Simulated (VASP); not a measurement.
**Be63C31 (a cell with a defect): relaxation of the atoms with PBEsol**

System: Be63C31 (a cell with a defect).

```xyz
94
Lattice="8.6213 0.0000 0.0000 0.0000 8.6213 0.0000 0.0000 0.0000 8.6213" Properties=species:S:1:pos:R:3 pbc="T T T"
Be    3.2397    1.0617    1.0690
Be    3.2609    1.0742    5.3842
Be    3.2258    5.3996    1.0615
Be    7.5450    1.0652    1.0645
Be    7.5520    1.1178    5.3910
Be    7.5445    5.3715    1.0727
Be    7.5305    5.3802    5.3684
Be    1.0709    3.1924    1.0754
Be    1.0419    3.2460    5.3964
Be    1.0568    7.5221    1.0773
Be    1.0680    7.5646    5.4090
Be    5.3884    3.2502    1.0811
Be    5.4094    3.2444    5.3991
Be    5.3965    7.5585    1.0635
Be    5.4052    7.5682    5.3955
Be    1.0734    1.1062    3.2120
Be    1.0630    1.0693    7.5760
Be    1.0620    5.4039    3.2496
Be    1.1024    5.4008    7.5625
Be    5.3818    1.0683    3.2291
Be    5.3548    1.1052    7.5552
Be    5.3761    5.3627    3.2046
Be    5.3842    5.3964    7.5251
Be    1.0466    1.0957    1.0554
Be    1.0959    1.0940    5.3826
Be    1.0533    5.3524    1.0730
Be    1.0805    5.4015    5.3647
Be    5.4268    1.0726    1.0841
Be    5.3606    1.0775    5.4270
Be    5.3959    5.3763    1.1242
Be    5.3656    5.4057    5.3838
Be    3.2732    3.2313    3.2325
Be    3.2445    3.2210    7.5802
Be    3.2028    7.5353    3.2563
Be    3.2384    7.5336    7.5697
Be    7.5367    3.2167    3.2098
Be    7.6058    3.1998    7.5785
Be    7.5437    7.5281    3.2580
Be    7.5483    7.5341    7.5840
Be    3.2318    3.2317    1.0512
Be    3.2205    3.2346    5.4030
Be    3.2394    7.5814    1.0686
Be    3.2099    7.5424    5.3770
Be    7.5502    3.2271    1.0936
Be    7.5400    3.2222    5.4048
Be    7.5216    7.5253    1.0780
Be    7.5427    7.5396    5.3750
Be    3.2547    1.0910    3.2398
Be    3.2740    1.0770    7.5476
Be    3.2367    5.4355    3.2572
Be    3.2407    5.4020    7.5410
Be    7.5422    1.1176    3.2627
Be    7.5402    1.0780    7.5739
Be    7.5500    5.4188    3.2472
Be    7.5533    5.3817    7.5655
Be    1.0756    3.2190    3.2516
Be    1.0809    3.2394    7.5365
Be    1.0651    7.5142    3.2163
Be    1.0751    7.5375    7.5257
Be    5.3889    3.2554    3.1953
Be    5.4020    3.2414    7.5315
Be    5.3737    7.5526    3.2371
Be    5.4463    7.5256    7.5141
C     0.0091    8.5908    4.2712
C     0.0272    4.2880    8.6100
C     0.0204    4.3079    4.3407
C     4.3345    0.0044    0.0057
C     4.2957    0.0151    4.2996
C     4.2939    4.3105    8.6027
C     4.3197    4.3154    4.3069
C     2.1704    2.1874    0.0149
C     2.1555    2.1643    4.3302
C     2.1734    6.4556    8.6054
C     2.1376    6.4460    4.3197
C     6.4461    2.1424    0.0205
C     6.4506    2.1741    4.3208
C     6.4614    6.5029    8.6135
C     6.4786    6.4672    4.2932
C     2.1644    8.5976    2.1406
C     2.1794    0.0178    6.4748
C     2.1302    4.3265    2.1268
C     2.1761    4.2873    6.4765
C     6.4416    0.0268    2.1679
C     6.4106    0.0359    6.4729
C     6.4410    4.2965    2.1700
C     6.4788    4.3024    6.4694
C     0.0209    2.1622    2.1742
C     8.6001    2.1446    6.4796
C     8.6184    6.4687    2.1133
C     0.0126    6.4609    6.4556
C     4.3108    2.1777    2.1737
C     4.3216    2.1597    6.4518
C     4.2945    6.4788    2.1834
C     4.3091    6.4637    6.4455
```

| Property | Result |
| --- | --- |
| Program | VASP 6.6.1 |
| Task | relaxation of the atoms |
| Functional | PBEsol |
| Potentials or basis | VASP PAW PBE potentials, release 64 (Be, C) |
| Cutoff | 520 eV |
| k mesh | 1 × 1 × 1, shifted |
| Occupations | fermi-dirac, width 0.05 eV |
| Spin | collinear spin |
| Dipole correction | no |
| Further INCAR settings | LREAL = Auto; ALGO = Normal; EDIFF = 1e-07; ISYM = -1; IBRION = 2; EDIFFG = -0.03; NSW = 100 |

```
Energy gained by relaxing                             : 38.5 meV/atom
Ionic steps                                           : 12
Pressure after relaxing                               : 0.6 GPa
Largest force after relaxing                          : 0.028 eV/Å
Band gap on the k mesh                                : 2.08 eV
Net moment                                            : 0.00 μB per cell
Valence electrons inside the program's atomic spheres : Be 1.32, 1.25, 1.30, 1.31, 1.29, 1.20, 1.27, 1.21, 1.28, 1.36, 1.34 (each value once); C 2.51, 2.48, 2.54, 2.50, 2.49 (each value once)
```

Forces on the atoms (eV/Å):
```
Be  -0.003 -0.009 -0.009
Be   0.000 -0.001  0.001
Be   0.005 -0.003  0.000
Be  -0.009  0.006  0.000
Be   0.009 -0.006 -0.001
Be   0.002  0.003 -0.006
Be   0.010  0.006  0.012
Be  -0.004  0.004  0.000
Be   0.008 -0.002 -0.001
Be   0.005  0.007 -0.008
Be   0.000 -0.004 -0.014
Be  -0.006  0.009 -0.010
Be  -0.011 -0.013  0.006
Be  -0.001  0.003  0.006
Be   0.000 -0.008 -0.001
Be  -0.002  0.009  0.003
Be  -0.006 -0.010 -0.006
Be   0.010 -0.001  0.006
Be  -0.006 -0.008 -0.007
Be   0.000 -0.022  0.000
Be  -0.008  0.001 -0.008
Be   0.012 -0.003 -0.002
Be  -0.004 -0.008  0.002
Be   0.002  0.008  0.005
Be  -0.008 -0.001  0.001
Be   0.000  0.011 -0.005
Be  -0.002 -0.004 -0.003
Be   0.008 -0.004  0.000
Be   0.002 -0.002 -0.002
Be   0.000 -0.002  0.000
Be   0.016  0.005  0.021
Be  -0.001 -0.010 -0.003
Be  -0.004  0.008 -0.008
Be   0.007  0.001  0.004
Be   0.003  0.004  0.000
Be   0.014 -0.005  0.000
Be  -0.011  0.004 -0.005
Be   0.002  0.004  0.002
Be   0.003  0.010  0.004
Be   0.002 -0.005  0.004
Be  -0.008 -0.020  0.018
Be  -0.003  0.009  0.000
Be   0.004  0.013 -0.002
Be   0.002  0.003 -0.006
Be  -0.001 -0.012 -0.007
Be   0.001  0.012  0.005
Be   0.009  0.010  0.005
Be  -0.005 -0.005 -0.010
Be  -0.012 -0.006  0.010
Be  -0.010  0.002 -0.015
Be  -0.004 -0.015  0.021
Be   0.004  0.004 -0.010
Be  -0.008  0.011 -0.008
Be   0.007 -0.008 -0.004
Be  -0.002  0.005  0.003
Be   0.003 -0.008 -0.001
Be  -0.006  0.006  0.004
Be   0.001  0.014  0.000
Be   0.006  0.004  0.006
Be   0.013 -0.016 -0.016
Be  -0.012  0.005 -0.003
Be  -0.001  0.006  0.001
Be   0.002  0.011  0.010
C    0.006 -0.009  0.006
C   -0.013  0.018  0.005
C    0.003  0.015  0.004
C   -0.010 -0.008 -0.001
C   -0.001 -0.009  0.000
C   -0.005  0.006  0.003
C    0.000  0.002  0.004
C   -0.006 -0.004  0.008
C   -0.003 -0.003  0.004
C    0.005  0.003 -0.001
C    0.010 -0.003  0.003
C   -0.002 -0.001 -0.006
C    0.001  0.005 -0.010
C    0.005  0.000  0.003
C    0.017 -0.003 -0.002
C   -0.001 -0.005 -0.006
C   -0.007  0.001 -0.001
C   -0.003  0.010 -0.002
C   -0.004 -0.002 -0.007
C    0.006 -0.013 -0.005
C   -0.003 -0.006  0.000
C   -0.011  0.001  0.002
C    0.003  0.005 -0.002
C    0.012  0.003 -0.001
C   -0.008 -0.003  0.003
C   -0.004  0.008  0.001
C   -0.001  0.008  0.001
C   -0.004  0.009  0.008
C   -0.002 -0.007 -0.002
C    0.005 -0.006  0.010
C    0.000 -0.011  0.002
```

Stress tensor (GPa, compression positive):
```
 0.60 -0.49 -0.50
-0.49  0.62 -0.37
-0.50 -0.37  0.62
```

Step by step:
| step | energy change (eV) | largest force (eV/Å) | pressure (GPa) |
| --- | --- | --- | --- |
| 1 | 0.0000 | 2.3937 | 0.19 |
| 2 | -2.9629 | 1.4947 | 0.82 |
| 3 | -3.0510 | 1.1038 | 0.55 |
| 4 | -3.4991 | 0.4082 | 0.59 |
| 5 | -3.5104 | 0.3528 | 0.63 |
| 6 | -3.5934 | 0.1710 | 0.61 |
| 7 | -3.6008 | 0.1442 | 0.61 |
| 8 | -3.6132 | 0.0648 | 0.62 |
| 9 | -3.6132 | 0.0637 | 0.62 |
| 10 | -3.6161 | 0.0448 | 0.61 |
| 11 | -3.6165 | 0.0569 | 0.61 |
| 12 | -3.6181 | 0.0277 | 0.61 |

Final structure:
```
CELL_PARAMETERS angstrom
8.62128 0.00000 0.00000
0.00000 8.62128 0.00000
0.00000 0.00000 8.62128
ATOMIC_POSITIONS crystal
Be 0.37607 0.12459 0.12460
Be 0.37541 0.12695 0.62503
Be 0.37527 0.62505 0.12670
Be 0.86821 0.13098 0.13130
Be 0.87515 0.12444 0.62425
Be 0.87517 0.62390 0.12438
Be 0.87427 0.62497 0.62493
Be 0.12445 0.37624 0.12586
Be 0.12702 0.37649 0.62800
Be 0.13047 0.86837 0.13008
Be 0.12485 0.87434 0.62111
Be 0.62494 0.37535 0.12508
Be 0.62416 0.37632 0.62244
Be 0.62322 0.87544 0.12553
Be 0.62340 0.87317 0.62766
Be 0.12431 0.12572 0.37641
Be 0.13093 0.13011 0.86854
Be 0.12678 0.62794 0.37641
Be 0.12513 0.62101 0.87438
Be 0.62477 0.12525 0.37550
Be 0.62360 0.12566 0.87558
Be 0.62371 0.62255 0.37584
Be 0.62361 0.62777 0.87273
Be 0.13069 0.13121 0.13129
Be 0.12553 0.12497 0.62327
Be 0.12540 0.62301 0.12498
Be 0.14780 0.62464 0.62463
Be 0.62272 0.12497 0.12504
Be 0.62419 0.12616 0.62514
Be 0.62415 0.62501 0.12581
Be 0.60608 0.62503 0.62443
Be 0.37815 0.37637 0.37614
Be 0.37285 0.37615 0.87315
Be 0.37232 0.87326 0.37601
Be 0.37985 0.87428 0.87418
Be 0.87530 0.37531 0.37539
Be 0.87438 0.37707 0.87572
Be 0.87386 0.87557 0.37725
Be 0.87016 0.86935 0.86955
Be 0.37523 0.37625 0.12609
Be 0.37548 0.39604 0.62494
Be 0.37633 0.87526 0.12478
Be 0.37522 0.85470 0.62430
Be 0.87584 0.37702 0.12525
Be 0.87429 0.37633 0.62503
Be 0.86860 0.86945 0.13239
Be 0.87539 0.87504 0.62411
Be 0.37519 0.12633 0.37629
Be 0.37673 0.12495 0.87522
Be 0.37529 0.62521 0.39581
Be 0.37547 0.62451 0.85432
Be 0.87566 0.12509 0.37739
Be 0.86913 0.13212 0.86993
Be 0.87397 0.62492 0.37624
Be 0.87567 0.62393 0.87507
Be 0.12726 0.37683 0.37684
Be 0.12367 0.37513 0.87739
Be 0.12316 0.87726 0.37521
Be 0.13392 0.86738 0.86736
Be 0.62639 0.37415 0.37405
Be 0.62391 0.37662 0.87335
Be 0.62340 0.87338 0.37656
Be 0.62540 0.87715 0.87705
C 0.99857 0.00155 0.49977
C 0.99887 0.49953 0.00155
C 0.00028 0.49999 0.50004
C 0.50056 0.00145 0.00137
C 0.50010 0.99999 0.50003
C 0.50025 0.50002 0.99980
C 0.50663 0.49376 0.49353
C 0.24657 0.24604 0.00133
C 0.24945 0.25010 0.49987
C 0.24752 0.75264 0.99989
C 0.24310 0.75704 0.49364
C 0.75269 0.24766 0.00068
C 0.75184 0.24840 0.49989
C 0.75394 0.75373 0.00129
C 0.75011 0.75101 0.50018
C 0.24632 0.00132 0.24606
C 0.24770 0.99992 0.75265
C 0.24942 0.49983 0.25004
C 0.24343 0.49372 0.75700
C 0.75242 0.00060 0.24780
C 0.75409 0.00139 0.75393
C 0.75190 0.49974 0.24835
C 0.75048 0.50015 0.75102
C 0.99948 0.24718 0.24734
C 0.99917 0.24656 0.75341
C 0.99887 0.75322 0.24658
C 0.00020 0.75341 0.75351
C 0.50028 0.24834 0.24830
C 0.50056 0.25024 0.75111
C 0.50026 0.75113 0.24998
C 0.50632 0.75671 0.75642
```

Levels at points of the mesh, in eV from the valence-band top:
Spin up:
```csv
k point,band 121,band 122,band 123,band 124,band 125,band 126,band 127,band 128,band 129,band 130
"(0.25, 0.25, 0.25)",-0.55,-0.51,-0.48,-0.01,0.00,2.08,2.44,2.48,2.93,2.94
```
Spin down:
| k point | band 121 | band 122 | band 123 | band 124 | band 125 | band 126 | band 127 | band 128 | band 129 | band 130 |
| --- | --- | --- | --- | --- | --- | --- | --- | --- | --- | --- |
| (0.25, 0.25, 0.25) | -0.55 | -0.51 | -0.48 | -0.01 | 0.00 | 2.08 | 2.44 | 2.48 | 2.93 | 2.94 |

Run time: 28 min on 4 MPI ranks on Intel(R) Xeon(R) Platinum 8488C (Sapphire Rapids) (shared host), peak memory 0.36 GiB a rank.

Caveat: the PAW data sets were made with another functional, which shifts forces and pressure a little.
